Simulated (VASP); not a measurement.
# AlP (F-43m) in VASP: relaxation of cell and atoms with r2SCAN

Aim: the relaxation of cell and atoms of AlP with r2SCAN.

Program: VASP 6.6.1. These are calculated values, not measurements. Logs are shortened: lines on timing, memory, paths and dates and some standing lists are left out, and cuts for length are marked.

## Step 1: The cell of the first run

Symmetry: F-43m, No. 216, cubic system. The conventional cell has a = 5.478 Å, b = 5.478 Å, c = 5.478 Å, α = 90.00°, β = 90.00°, γ = 90.00°. Al (site symmetry -43m) has 4 P at 2.37 Å within 3.1 Å. Within 3.1 Å of P (site symmetry -43m) lie 4 Al at 2.37 Å.

## Step 2: Relaxation of cell and atoms, r2SCAN, target pressure 15 GPa, at which the enthalpy is minimised

File POSCAR:

```
AlP
1.0
    2.7392243740      2.7392243740      0.0000000000
   -2.7392243740      2.7392243740      0.0000000000
    0.0000000000      2.7392243740      2.7392243740
Al P
1 1
Direct
    0.0000000000      0.0000000000      0.0000000000
    0.7500000000      0.2500000000      0.5000000000
```

File INCAR.step1:

```
SYSTEM = AlP
PREC = Accurate
ENCUT = 550
ISMEAR = 0
SIGMA = 0.01
LREAL = .False.
LASPH = .True.
NELM = 120
GGA = PE
ALGO = Normal
EDIFF = 1E-5
LWAVE = .True.
LCHARG = .False.
GGA_COMPAT = .False.
IBRION = 2
ISIF = 3
EDIFFG = -0.005
NELMIN = 4
NSW = 100
```

File INCAR.step2:

```
SYSTEM = AlP
PREC = Accurate
ENCUT = 550
EDIFF = 1E-7
ISMEAR = 0
SIGMA = 0.01
LREAL = .False.
LASPH = .True.
NELM = 120
ALGO = Normal
ISIF = 3
LWAVE = .False.
LCHARG = .False.
METAGGA = R2SCAN
LMIXTAU = .True.
IBRION = 2
NSW = 100
EDIFFG = -0.002
PSTRESS = 150.0
ISTART = 1
GGA_COMPAT = .False.
NELMIN = 4
```

File KPOINTS:

```
regular mesh
0
Gamma
  8 8 8
  0 0 0
```

Potentials or basis: VASP PAW PBE potentials, release 64 (Al, P).

On the command line:

```
cat potpaw_PBE.64/Al/POTCAR potpaw_PBE.64/P/POTCAR > POTCAR
cp INCAR.step1 INCAR
mpirun -np 1 vasp_std > vasp.out
cp INCAR.step2 INCAR
mpirun -np 1 vasp_std > vasp.out
```

OUTCAR:

```text
SYSTEM = AlP
   PREC = Accurate
   ENCUT = 550
   EDIFF = 1E-7
   ISMEAR = 0
   LREAL = .False.
   LASPH = .True.
   NELM = 120
   ISIF = 3
   METAGGA = R2SCAN
   IBRION = 2
   NSW = 100
   EDIFFG = -0.002
   PSTRESS = 150.0
   ISTART = 1
   NELMIN = 4

 ion  position               nearest neighbor table
   1  0.000  0.000  0.000-   2 2.37   2 2.37   2 2.37   2 2.37
   2  0.750  0.250  0.500-   1 2.37   1 2.37   1 2.37   1 2.37

  LATTYP: Found a face centered cubic cell.
 ALAT       =     5.4784487480

  Lattice vectors:

 A1 = (   0.0000000000,   2.7392243740,   2.7392243740)
 A2 = (   2.7392243740,   0.0000000000,   2.7392243740)
 A3 = (   2.7392243740,   2.7392243740,   0.0000000000)

Analysis of symmetry for initial positions (statically):
=====================================================================
 Subroutine PRICEL returns:
 Original cell was already a primitive cell.

 Routine SETGRP: Setting up the symmetry group for a
 face centered cubic supercell.

 Subroutine GETGRP returns: Found 24 space group operations
 (whereof 24 operations were pure point group operations)
 out of a pool of 48 trial point group operations.

The static configuration has the point symmetry T_d .

Analysis of symmetry for dynamics (positions and initial velocities):
=====================================================================
 Subroutine PRICEL returns:
 Original cell was already a primitive cell.

 Routine SETGRP: Setting up the symmetry group for a
 face centered cubic supercell.

 Subroutine GETGRP returns: Found 24 space group operations
 (whereof 24 operations were pure point group operations)
 out of a pool of 48 trial point group operations.

The dynamic configuration has the point symmetry T_d .

 Subroutine INISYM returns: Found 24 space group operations
 (whereof 24 operations are pure point group operations),
 and found     1 'primitive' translations

----------------------------------------------------------------------------------------

                                     Primitive cell

  volume of cell :      41.1067

  direct lattice vectors                    reciprocal lattice vectors
     2.739224374  2.739224374  0.000000000     0.182533423  0.182533423 -0.182533423
    -2.739224374  2.739224374  0.000000000    -0.182533423  0.182533423 -0.182533423
     0.000000000  2.739224374  2.739224374     0.000000000  0.000000000  0.365066845

  length of vectors
     3.873848260  3.873848260  3.873848260     0.316157162  0.316157162  0.365066845

  position of ions in fractional coordinates (direct lattice)
     0.000000000  0.000000000  0.000000000
     0.750000000  0.250000000  0.500000000

  ion indices of the primitive-cell ions
   primitive index   ion index
                 1           1
                 2           2

----------------------------------------------------------------------------------------

 KPOINTS: regular mesh

Automatic generation of k-mesh.
 Grid dimensions read from file:
 generate k-points for:    8    8    8

 Generating k-lattice:

  Cartesian coordinates                     Fractional coordinates (reciprocal lattice)
     0.022816678  0.022816678 -0.022816678     0.125000000  0.000000000  0.000000000
    -0.022816678  0.022816678 -0.022816678     0.000000000  0.125000000  0.000000000
     0.000000000  0.000000000  0.045633356     0.000000000  0.000000000  0.125000000

  Length of vectors
     0.039519645  0.039519645  0.045633356

  Shift w.r.t. Gamma in fractional coordinates (k-lattice)
     0.000000000  0.000000000  0.000000000

 Subroutine IBZKPT returns following result:
 ===========================================

 Found     29 irreducible k-points:

 Following reciprocal coordinates:
            Coordinates               Weight
  0.000000  0.000000  0.000000      1.000000
  0.125000  0.000000  0.000000      8.000000
  0.250000  0.000000  0.000000      8.000000
  0.375000  0.000000  0.000000      8.000000
  0.500000  0.000000  0.000000      4.000000
  0.125000  0.125000  0.000000     12.000000
[... 16 lines left out ...]
  0.375000  0.250000  0.125000     48.000000
  0.500000  0.250000  0.125000     24.000000
 [... further k-points ...]
   k-points           NKPTS =     29   k-points in BZ     NKDIM =     29   number of bands    NBANDS=      8
   number of dos      NEDOS =    301   number of ions     NIONS =      2
   total plane-waves  NPLWV =  27000
   dimension x,y,z NGX =    30 NGY =   30 NGZ =   30
   dimension x,y,z NGXF=    60 NGYF=   60 NGZF=   60
   ions per type =               1   1
   NGX,Y,Z   is equivalent  to a cutoff of  12.87, 12.87, 12.87 a.u.
   NGXF,Y,Z  is equivalent  to a cutoff of  25.75, 25.75, 25.75 a.u.
 SYSTEM =  AlP
   PREC   = accura    normal or accurate (medium, high low for compatibility)
   ISTART =      1    job   : 0-new  1-cont  2-samecut
   ICHARG =      0    charge: 1-file 2-atom 10-const
   ISPIN  =      1    spin polarized calculation?
   LNONCOLLINEAR =      F non collinear calculations
   LSORBIT =      F    spin-orbit coupling
   LASPH  =      T    aspherical Exc in radial PAW
   ENCUT  =  550.0 eV  40.42 Ry    6.36 a.u.   7.41  7.41  7.41*2*pi/ulx,y,z
   NELM   =    120;   NELMIN=  4; NELMDL=  0     # of ELM steps
   EDIFF  = 0.1E-06   stopping-criterion for ELM
   LREAL  =      F    real-space projection
   EDIFFG = -.2E-02   stopping-criterion for IOM
   NSW    =    100    number of steps for IOM
   IBRION =      2    ionic relax: 0-MD 1-quasi-New 2-CG
   NFREE  =      1    steps in history (QN), initial steepest desc. (CG)
   ISIF   =      3    stress and relaxation
   ISYM   =      2    0-nonsym 1-usesym 2-fastsym
   POTIM  = 0.5000    time-step for ionic-motion
   TEBEG  =    0.0;   TEEND  =   0.0 temperature during run
   PSTRESS=  150.0 pullay stress
   NELECT =       8.0000    total number of electrons
   NUPDOWN=      -1.0000    fix difference up-down
   EMIN   =  10.00;   EMAX   =-10.00  energy-range for DOS
   EFERMI =   0.00;   METHOD = LEGACY
   ISMEAR =     0;   SIGMA  =   0.01  broadening in eV -4-tet -1-fermi 0-gaus
   EFERMI_NEDOS =   21; number of points for ismear=-14 and -15
   IALGO  =     38    algorithm
   IMIX   =      4    mixing-type and parameters
     AMIX     =   0.40;   BMIX     =  1.00
     AMIX_MAG =   1.60;   BMIX_MAG =  1.00
  volume/ion in A,a.u.               =      20.55       138.70
  Fermi-wavevector in a.u.,A,eV,Ry     =   0.948711  1.792804 12.245956  0.900052
  Thomas-Fermi vector in A             =   2.076925
   LORBIT       =      0    0 simple, 1 ext, 2 COOP (PROOUT), +10 PAW based schemes
   METAGGA = R2SCAN    functional components
   LHFCALC =     F    Hartree Fock is set to
   AEXX    =    0.0000 exact exchange contribution
   IVDW    =     0    specifies the selected vdW correction
   LEPSILON=     F    determine dielectric tensor
   LRPA    =     F    only Hartree local field effects (RPA)
 conjugate gradient relaxation of ions
 non-spin polarized calculation
 Gauss-broadening in eV      SIGMA  =   0.01
  energy-cutoff  :      550.00
  volume of cell :       41.11
 maximum number of plane-waves:      1243
 NGX is ok and might be reduce to    30

--------------------------------------- Ionic step        1  -------------------------------------------

 number of electron       7.9999999 magnetization

 Free energy of the ion-electron system (eV)
  ---------------------------------------------------
  ext. energy  EPLUGINS =         0.00000000
  ---------------------------------------------------
  free energy    TOTEN  =       -17.20950516 eV

  energy without entropy =      -17.20950516  energy(sigma->0) =      -17.20950516

 E-fermi :   4.4095     XC(G=0):  -9.5907

 val. band max:        4.3145546503   @ k =   0.0000   0.0000   0.0000
 cond. band min:       6.2436060466   @ k =   0.5000   0.5000   0.0000
 fundamental gap:      1.9290513963
 Fermi energy:         4.4094911167

 k-point     1 :       0.0000    0.0000    0.0000
  band No.  band energies     occupation
      1      -7.6152      2.00000
      2       4.3146      2.00000
      3       4.3146      2.00000
      4       4.3146      2.00000
      5       8.2248      0.00000
      6       9.2761      0.00000
      7       9.2761      0.00000
      8       9.2762      0.00000
[... 243 lines left out ...]
 k-point    24 :       0.5000    0.2500    0.1250
  band No.  band energies     occupation
      1      -5.5743      2.00000
      2      -0.9392      2.00000
      3       1.6890      2.00000
      4       2.8040      2.00000
      5       8.6716      0.00000
      6       9.2970      0.00000
      7      11.7156      0.00000
      8      12.5622      0.00000

 [... further k-points ...]
[... 5 lines left out ...]
  --------------------------------------------------------------------------------------
  -------------------------------------------------------------------------------------
  Total       -0.0727699     -0.0727699     -0.0727699      0.0000000     -0.0000000     -0.0000000
  in kB       -2.8362840     -2.8362840     -2.8362840      0.0000000     -0.0000000     -0.0000000
  external PRESSURE =    -152.8362840 kB  Pullay stress =     150.0000000 kB
[... 213 lines left out ...]
  enthalpy is  TOTEN    =       -13.6263786861 eV   P V=        3.3841491706

--------------------------------------- Ionic step        7  -------------------------------------------

 number of electron       8.0000000 magnetization

 Free energy of the ion-electron system (eV)
  ---------------------------------------------------
  ext. energy  EPLUGINS =         0.00000000
  ---------------------------------------------------
  free energy    TOTEN  =       -17.00386674 eV

  energy without entropy =      -17.00386674  energy(sigma->0) =      -17.00386674

 E-fermi :   5.6415     XC(G=0): -10.1185

 val. band max:        5.5761365881   @ k =   0.0000   0.0000   0.0000
 cond. band min:       7.2316474773   @ k =   0.5000   0.5000   0.0000
 fundamental gap:      1.6555108892
 Fermi energy:         5.6415068077

 k-point     1 :       0.0000    0.0000    0.0000
  band No.  band energies     occupation
      1      -7.1684      2.00000
      2       5.5761      2.00000
      3       5.5761      2.00000
      4       5.5761      2.00000
      5      10.7119      0.00000
      6      10.7250      0.00000
      7      10.7250      0.00000
      8      10.7250      0.00000
[... 243 lines left out ...]
 k-point    24 :       0.5000    0.2500    0.1250
  band No.  band energies     occupation
      1      -4.7162      2.00000
      2      -0.2156      2.00000
      3       2.6406      2.00000
      4       3.8480      2.00000
      5       9.9979      0.00000
      6      10.8228      0.00000
      7      13.3663      0.00000
      8      14.3833      0.00000

 [... further k-points ...]
[... 5 lines left out ...]
  --------------------------------------------------------------------------------------
  -------------------------------------------------------------------------------------
  Total        3.3735448      3.3735448      3.3735448      0.0000000      0.0000000     -0.0000000
  in kB      149.8279028    149.8279028    149.8279028      0.0000000      0.0000000     -0.0000000
  external PRESSURE =      -0.1720972 kB  Pullay stress =     150.0000000 kB
[... 17 lines left out ...]
  FREE ENERGIE OF THE ION-ELECTRON SYSTEM (eV)
  ---------------------------------------------------
  free  energy   TOTEN  =       -17.0038667393 eV

  energy  without entropy=      -17.0038667393  energy(sigma->0) =      -17.00386674

  enthalpy is  TOTEN    =       -13.6264469561 eV   P V=        3.3774197832

 reached required accuracy - stopping structural energy minimisation
```

It took 5 min on 1 thread of Intel Xeon 6975P-C (Granite Rapids), shared host; peak memory 0.17 GiB.

Results:

* Free energy: -17.0039 eV
* Relaxed volume: 18.04 Å³/atom
* Relaxed cell: a = 3.709 Å, b = 3.709 Å, c = 3.709 Å, α = 60.00°, β = 60.00°, γ = 90.00°
* Space group after relaxing (to 0.1 Å): F-43m (No. 216)
* Energy change on relaxing (the run minimises the enthalpy): +102.8 meV/atom
* Ionic steps: 7
* Pressure after relaxing: 15.0 GPa
* Band gap on the k mesh: 1.66 eV (least direct gap 4.10 eV)

Step by step:
| step | energy change (eV) | largest force (eV/Å) | pressure (GPa) | volume (Å³) |
| --- | --- | --- | --- | --- |
| 1 | 0.0000 | 0.0000 | -0.28 | 41.11 |
| 2 | 1.2334 | 0.0000 | 48.14 | 30.51 |
| 3 | 0.1885 | 0.0000 | 14.22 | 36.26 |
| 4 | 0.2036 | 0.0000 | 14.89 | 36.10 |
| 5 | 0.2126 | 0.0000 | 15.28 | 36.00 |
| 6 | 0.1990 | 0.0000 | 14.68 | 36.15 |
| 7 | 0.2056 | 0.0000 | 14.98 | 36.07 |

Final structure:
```
Al P
1.0
     2.62256    2.62256    0.00000
    -2.62256    2.62256    0.00000
     0.00000    2.62256    2.62256
Al P
1 1
Direct
  0.00000 0.00000 0.00000
  0.75000 0.25000 0.50000
```

Levels at points of the mesh, in eV from the valence-band top:
```
           k point  band 1  band 2  band 3  band 4  band 5  band 6  band 7  band 8
(0.00, 0.00, 0.00)  -12.74    0.00    0.00    0.00    5.14    5.15    5.15    5.15
(0.50, 0.00, 0.00)  -10.68   -6.26   -0.86   -0.86    3.81    5.24    5.24    9.32
(0.50, 0.50, 0.00)   -9.86   -5.88   -2.44   -2.44    1.66    2.79   13.02   13.02
```

Caveat: the cell is relaxed towards a set pressure, so the run minimises the enthalpy, not the energy; the PAW data sets were made with another functional, which shifts forces and pressure a little. A k mesh can miss the band edges.
